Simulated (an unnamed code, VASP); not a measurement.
# One calculation of Zr4ScO, two programs

```xyz
6
Lattice="0.0000 4.4918 4.4918 4.4918 0.0000 4.4918 4.4918 4.4918 0.0000" Properties=species:S:1:pos:R:3 pbc="T T T"
Zr    5.5344    3.4493    5.5344
Zr    3.4493    3.4493    3.4493
Zr    3.4493    5.5344    5.5344
Zr    5.5344    5.5344    3.4493
Sc    6.7378    6.7378    6.7378
O     2.2459    2.2459    2.2459
```

Alike in both runs: functional PBE; k mesh 8 × 8 × 8; occupations gaussian, width 0.1 eV; no spin polarisation.

The unnamed code relaxed the structure, and its values are those at the end. VASP's run is a single point on that final structure, the one shown.

|  | VASP | unnamed code |
| --- | --- | --- |
| version | VASP 6.6.1 | unnamed code |
| potentials or method | VASP PAW PBE potentials, release 64 (Zr_sv, Sc_sv, O) | scalar-relativistic, plane waves, PAW |
| plane-wave cutoff (eV) | 600 | 420 |
| valence electrons in the cell | 65 | 65 |

|  | VASP | unnamed code | unnamed code less VASP |
| --- | --- | --- | --- |
| gap on the k mesh at the Fermi level (eV) | none | none | - |
| pressure (GPa) | 0.0 | 0.0 | -0.03 |
| rms of the force components (eV/Å) | 0.013 | 0.001 | -0.0121 |

A gap of «none» marks a metal or a gap that the smearing closes.

How long it took:

- unnamed code: 50 s of wall time on 1 thread of an Intel Xeon 6975P-C (Granite Rapids), started by `dft run input.yaml --threads 1 --pin off --max-ram 2560MiB --backend cpu --events-out ev --progress --plain --runs-dir out`.

Each run was timed once on a host shared with other jobs, which can slow it. The unnamed code's time covers its whole relaxation, of 4 steps. The unnamed code was a development build.
